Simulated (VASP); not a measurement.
# Hf4S9 in VASP: single point with PBE+D3(BJ)

Aim: the single point of Hf4S9 with PBE+D3(BJ).

All numbers are computed with VASP 6.6.1; they aren't measurements. Logs are shortened: lines on timing, memory, paths and dates and some standing lists are left out, and cuts for length are marked.

### 1 The cell of the first run

The cell holds a slab with vacuum, 13 atoms: a = 7.026 Å, b = 7.026 Å, c = 18.640 Å, α = 90.00°, β = 90.00°, γ = 120.00°.

### 2 Single point, PBE+D3(BJ), collinear spin

File INCAR:

```
SYSTEM = Hf4S9
  PREC = Accurate
  ENCUT = 400
  EDIFF = 1E-6
  ISMEAR = 0
  SIGMA = 0.05
  LREAL = .FALSE.
  LASPH = .TRUE.
  NELM = 200
  ALGO = Normal
  ISIF = 2
  LWAVE = .FALSE.
  LCHARG = .TRUE.
  ISPIN = 2
  MAGMOM = 0 0 0 0 0 0 0 0 0 0 0 0 2
  LORBIT = 11
  LMAXMIX = 4
  LDIPOL = .TRUE.
  IDIPOL = 3
  DIPOL = 0.5 0.5 0.310
  GGA = PE
  IVDW = 12
  LELF = .TRUE.
  LVHAR = .TRUE.
  LVACPOTAV = .TRUE.
  NBANDS = 63
  GGA_COMPAT = .FALSE.
  NELMDL = -8
```

File KPOINTS:

```
regular mesh
0
G
  6 6 1
  0 0 0
```

File POSCAR:

```
Hf4S9
1.0
    7.0257871855      0.0000000000      0.0000000000
   -3.5128935927      6.0845101842      0.0000000000
    0.0000000000      0.0000000000     18.6400026982
Hf S
4 9
Direct
    0.0000000000      0.0000000000      0.2988197716
    0.0000000000      0.5000000000      0.2988197716
    0.5000000000      0.0000000000      0.2988197716
    0.5000000000      0.5000000000      0.2988197716
    0.1666666667      0.3333333333      0.3830472996
    0.1666666667      0.8333333333      0.3830472996
    0.6666666667      0.3333333333      0.3830472996
    0.6666666667      0.8333333333      0.3830472996
    0.1666666667      0.3333333333      0.2145922436
    0.1666666667      0.8333333333      0.2145922436
    0.6666666667      0.3333333333      0.2145922436
    0.6666666667      0.8333333333      0.2145922436
    0.5000000000      0.5000000000      0.4411881717
```

Potentials or basis: VASP PAW PBE potentials, release 64 (Hf_pv, S).

Started as:

```console
cat potpaw_PBE.64/Hf_pv/POTCAR potpaw_PBE.64/S/POTCAR > POTCAR
mpirun -np 1 vasp_std > vasp.out
```

OUTCAR:

```text
SYSTEM = Hf4S9
   PREC = Accurate
   ENCUT = 400
   EDIFF = 1E-6
   ISMEAR = 0
   LREAL = .FALSE.
   LASPH = .TRUE.
   NELM = 200
   ISIF = 2
   ISPIN = 2
   LORBIT = 11
   GGA = PE
   IVDW = 12
   NELMDL = -8
 IVDW          = 12

 ion  position               nearest neighbor table
   1  0.000  0.000  0.299-   5 2.56   9 2.56   8 2.56  12 2.56  10 2.56   6 2.56   2 3.51   2 3.51
                             3 3.51   3 3.51   4 3.51   4 3.51
   2  0.000  0.500  0.299-   6 2.56  10 2.56   7 2.56  11 2.56   5 2.56   9 2.56   1 3.51   1 3.51
                             4 3.51   4 3.51   3 3.51   3 3.51
   3  0.500  0.000  0.299-   7 2.56  11 2.56  10 2.56   6 2.56   8 2.56  12 2.56   4 3.51   4 3.51
                             1 3.51   1 3.51   2 3.51   2 3.51
   4  0.500  0.500  0.299-   8 2.56  12 2.56   9 2.56   5 2.56  11 2.56   7 2.56  13 2.65   3 3.51
                             3 3.51   2 3.51   2 3.51   1 3.51   1 3.51
   5  0.167  0.333  0.383-  13 2.30   1 2.56   4 2.56   2 2.56
   6  0.167  0.833  0.383-   2 2.56   3 2.56   1 2.56
   7  0.667  0.333  0.383-  13 2.30   3 2.56   2 2.56   4 2.56
   8  0.667  0.833  0.383-  13 2.30   4 2.56   1 2.56   3 2.56
   9  0.167  0.333  0.215-   1 2.56   4 2.56   2 2.56
  10  0.167  0.833  0.215-   2 2.56   3 2.56   1 2.56
  11  0.667  0.333  0.215-   3 2.56   2 2.56   4 2.56
  12  0.667  0.833  0.215-   4 2.56   1 2.56   3 2.56
  13  0.500  0.500  0.441-   8 2.30   5 2.30   7 2.30   4 2.65

  LATTYP: Found a hexagonal cell.
 ALAT       =     7.0257871855
 C/A-ratio  =     2.6530838760

  Lattice vectors:

 A1 = (   7.0257871855,   0.0000000000,   0.0000000000)
 A2 = (  -3.5128935927,   6.0845101842,   0.0000000000)
 A3 = (   0.0000000000,   0.0000000000,  18.6400026982)

Analysis of symmetry for initial positions (statically):
=====================================================================
 Subroutine PRICEL returns:
 Original cell was already a primitive cell.

 Routine SETGRP: Setting up the symmetry group for a
 hexagonal supercell.

 Subroutine GETGRP returns: Found  6 space group operations
 (whereof  2 operations were pure point group operations)
 out of a pool of 24 trial point group operations.

The static configuration has the point symmetry C_1h.
 The point group associated with its full space group is C_3v.

Analysis of symmetry for dynamics (positions and initial velocities):
=====================================================================
 Subroutine PRICEL returns:
 Original cell was already a primitive cell.

 Routine SETGRP: Setting up the symmetry group for a
 hexagonal supercell.

 Subroutine GETGRP returns: Found  6 space group operations
 (whereof  2 operations were pure point group operations)
 out of a pool of 24 trial point group operations.

The dynamic configuration has the point symmetry C_1h.
 The point group associated with its full space group is C_3v.

Analysis of structural, dynamic, and magnetic symmetry:
=====================================================================
 Subroutine PRICEL returns:
 Original cell was already a primitive cell.

 Routine SETGRP: Setting up the symmetry group for a
 hexagonal supercell.

 Subroutine GETGRP returns: Found  6 space group operations
 (whereof  2 operations were pure point group operations)
 out of a pool of 24 trial point group operations.

The overall configuration has the point symmetry C_1h.
 The point group associated with its full space group is C_3v.

 Subroutine INISYM returns: Found  6 space group operations
 (whereof  2 operations are pure point group operations),
 and found     1 'primitive' translations

----------------------------------------------------------------------------------------

                                     Primitive cell

  volume of cell :     796.8317

  direct lattice vectors                    reciprocal lattice vectors
     7.025787185  0.000000000  0.000000000     0.142332805  0.082175883  0.000000000
    -3.512893593  6.084510184  0.000000000     0.000000000  0.164351767  0.000000000
     0.000000000  0.000000000 18.640002698     0.000000000  0.000000000  0.053648061

[... 92 lines left out ...]
   NFREE  =      0    steps in history (QN), initial steepest desc. (CG)
   ISIF   =      2    stress and relaxation
   ISYM   =      2    0-nonsym 1-usesym 2-fastsym
   POTIM  = 0.5000    time-step for ionic-motion
   TEBEG  =    0.0;   TEEND  =   0.0 temperature during run
   PSTRESS=    0.0 pullay stress
   NELECT =      94.0000    total number of electrons
   NUPDOWN=      -1.0000    fix difference up-down
   EMIN   =  10.00;   EMAX   =-10.00  energy-range for DOS
   EFERMI =   0.00;   METHOD = LEGACY
   ISMEAR =     0;   SIGMA  =   0.05  broadening in eV -4-tet -1-fermi 0-gaus
   EFERMI_NEDOS =   21; number of points for ismear=-14 and -15
   IALGO  =     38    algorithm
   IMIX   =      4    mixing-type and parameters
     AMIX     =   0.40;   BMIX     =  1.00
     AMIX_MAG =   1.60;   BMIX_MAG =  1.00
  volume/ion in A,a.u.               =      61.29       413.64
  Fermi-wavevector in a.u.,A,eV,Ry     =   0.802901  1.517263  8.770993  0.644650
  Thomas-Fermi vector in A             =   1.910666
   LORBIT       =     11    0 simple, 1 ext, 2 COOP (PROOUT), +10 PAW based schemes
   GGA     = PE    functional components
   LHFCALC =     F    Hartree Fock is set to
   AEXX    =    0.0000 exact exchange contribution
   IVDW    =    12    specifies the selected vdW correction
   LEPSILON=     F    determine dielectric tensor
   LRPA    =     F    only Hartree local field effects (RPA)
 spin polarized calculation
 Gauss-broadening in eV      SIGMA  =   0.05
  energy-cutoff  :      400.00
  volume of cell :      796.83
 maximum number of plane-waves:     14524
 NGX is ok and might be reduce to    48
   NGX = 23   NGY = 23   NGZ = 61

 dipolmoment           0.000000      0.000000      0.000008 electrons x Angstroem

 number of electron      93.9999983 magnetization       0.0002681

 dipolmoment           0.000000      0.000000     -0.280884 electrons x Angstroem

 Free energy of the ion-electron system (eV)
  ---------------------------------------------------
  ext. energy  EPLUGINS =         0.00000000
  ---------------------------------------------------
  free energy    TOTEN  =       -90.94180854 eV

  energy without entropy =      -90.93575069  energy(sigma->0) =      -90.93877961

 E-fermi :  -2.0475     XC(G=0):  -3.9202

 val. band max:       -2.0604728471   @ k =   0.0000   0.0000   0.0000
 cond. band min:      -1.9991795974   @ k =   0.1667   0.0000   0.0000
 fundamental gap:      0.0612932496
 Fermi energy:        -2.0475171994

 spin component 1

 k-point     1 :       0.0000    0.0000    0.0000
  band No.  band energies     occupation
      1     -33.2021      1.00000
      2     -33.2021      1.00000
      3     -33.0748      1.00000
      4     -33.0059      1.00000
      5     -32.9998      1.00000
      6     -32.9767      1.00000
[... 423 lines left out ...]
     58       1.6625      0.00000
     59       1.7981      0.00000
 Fermi energy:        -2.0475171994

 spin component 2

 k-point     1 :       0.0000    0.0000    0.0000
  band No.  band energies     occupation
      1     -33.2021      1.00000
      2     -33.2021      1.00000
      3     -33.0748      1.00000
      4     -33.0059      1.00000
      5     -32.9998      1.00000
      6     -32.9767      1.00000
[... 423 lines left out ...]
     58       1.6626      0.00000
     59       1.7981      0.00000
 [bands above 59 left out]

------------------------ aborting loop because EDIFF is reached ----------------------------------------

 Edisp (eV)   -3.20326

 E8    (eV) :    -1.4494

  FORCE on cell =-STRESS in cart. coord.  units (eV):
  Direction    XX          YY          ZZ          XY          YZ          ZX
  --------------------------------------------------------------------------------------
  -------------------------------------------------------------------------------------
  Total       1.00902     1.00902    -1.41184     0.00000     0.00000     0.00000
  in kB       2.02883     2.02883    -2.83876     0.00000     0.00000     0.00000
  external pressure =        0.41 kB  Pullay stress =        0.00 kB

 VOLUME and BASIS-vectors are now :
 -----------------------------------------------------------------------------
  energy-cutoff  :      400.00
  volume of cell :      796.83
      direct lattice vectors                 reciprocal lattice vectors
     7.025787185  0.000000000  0.000000000     0.142332805  0.082175883  0.000000000
    -3.512893593  6.084510184  0.000000000     0.000000000  0.164351767  0.000000000
     0.000000000  0.000000000 18.640002698     0.000000000  0.000000000  0.053648061

 POSITION                                       TOTAL-FORCE (eV/Angst)
 -----------------------------------------------------------------------------------
      0.00000      0.00000      5.57000         0.316198     -0.182557     -0.321802
     -1.75645      3.04226      5.57000         0.000000      0.365114     -0.321802
      3.51289      0.00000      5.57000        -0.316198     -0.182557     -0.321802
      1.75645      3.04226      5.57000        -0.000000      0.000000     -0.519728
      0.00000      2.02817      7.14000        -1.029698     -0.594496      0.110165
     -1.75645      5.07043      7.14000        -0.000000      0.000000      0.096708
      3.51289      2.02817      7.14000         1.029698     -0.594496      0.110165
      1.75645      5.07043      7.14000         0.000000      1.188992      0.110165
      0.00000      2.02817      4.00000         0.192094      0.110906      0.372743
     -1.75645      5.07043      4.00000        -0.000000      0.000000      0.008015
      3.51289      2.02817      4.00000        -0.192094      0.110906      0.372743
      1.75645      5.07043      4.00000        -0.000000     -0.221812      0.372743
      1.75645      3.04226      8.22375        -0.000000      0.000000     -0.068310
 -----------------------------------------------------------------------------------
    total drift:                               -0.000001      0.000001      0.001261

  FREE ENERGIE OF THE ION-ELECTRON SYSTEM (eV)
  ---------------------------------------------------
  free  energy   TOTEN  =       -94.1450696230 eV

  energy  without entropy=      -94.1390117725  energy(sigma->0) =      -94.14204070

 vacuum level on the upper side and lower side of the slab         2.820         4.009

 total charge

# of ion       s       p       d       tot
------------------------------------------
    1        0.304   6.471   1.541   8.316
    2        0.304   6.471   1.541   8.316
    3        0.304   6.471   1.541   8.316
    4        0.299   6.478   1.616   8.393
    5        1.355   2.361   0.000   3.716
    6        1.339   2.422   0.000   3.761
    7        1.355   2.361   0.000   3.716
    8        1.355   2.361   0.000   3.716
    9        1.348   2.387   0.000   3.736
   10        1.347   2.387   0.000   3.733
   11        1.348   2.387   0.000   3.736
   12        1.348   2.387   0.000   3.736
   13        1.421   2.149   0.000   3.570
--------------------------------------------------
tot         13.428  47.093   6.239  66.760

 magnetization (x)

# of ion       s       p       d       tot
------------------------------------------
    1        0.000   0.000   0.000   0.000
    2        0.000   0.000   0.000   0.000
    3        0.000   0.000   0.000   0.000
    4        0.000   0.000   0.000   0.000
    5       -0.000  -0.000   0.000  -0.000
    6        0.000  -0.000   0.000  -0.000
    7       -0.000  -0.000   0.000  -0.000
    8       -0.000  -0.000   0.000  -0.000
    9       -0.000  -0.000   0.000  -0.000
   10       -0.000  -0.000   0.000  -0.000
   11       -0.000  -0.000   0.000  -0.000
   12       -0.000  -0.000   0.000  -0.000
   13       -0.000   0.000   0.000   0.000
--------------------------------------------------
tot         -0.000   0.000   0.000   0.000
```

Wall time 40 min (1 thread of Intel Xeon 8259CL, shared host); peak memory 0.98 GiB.

What came out:

```
Free energy                                           : -94.1451 eV
Largest force                                         : 1.194 eV/Å
Band gap on the k mesh                                : zero (filled and empty bands touch)
Net moment                                            : 0.00 μB per cell
Valence electrons inside the program's atomic spheres : Hf 8.32, 8.39 (each value once); S 3.72, 3.76, 3.74, 3.73, 3.57 (each value once)
Dispersion energy per atom                            : -0.246 eV
```

Forces in eV/Å, atoms in the order of the input:
```
Hf   0.316 -0.183 -0.322
Hf   0.000  0.365 -0.322
Hf  -0.316 -0.183 -0.322
Hf   0.000  0.000 -0.520
S   -1.030 -0.594  0.110
S    0.000  0.000  0.097
S    1.030 -0.594  0.110
S    0.000  1.189  0.110
S    0.192  0.111  0.373
S    0.000  0.000  0.008
S   -0.192  0.111  0.373
S    0.000 -0.222  0.373
S    0.000  0.000 -0.068
```

Caveat: spin-orbit coupling is left out, which moves the levels of the heavy elements.

The gap in the log of VASP goes by the Fermi energy; the results here count the filled bands.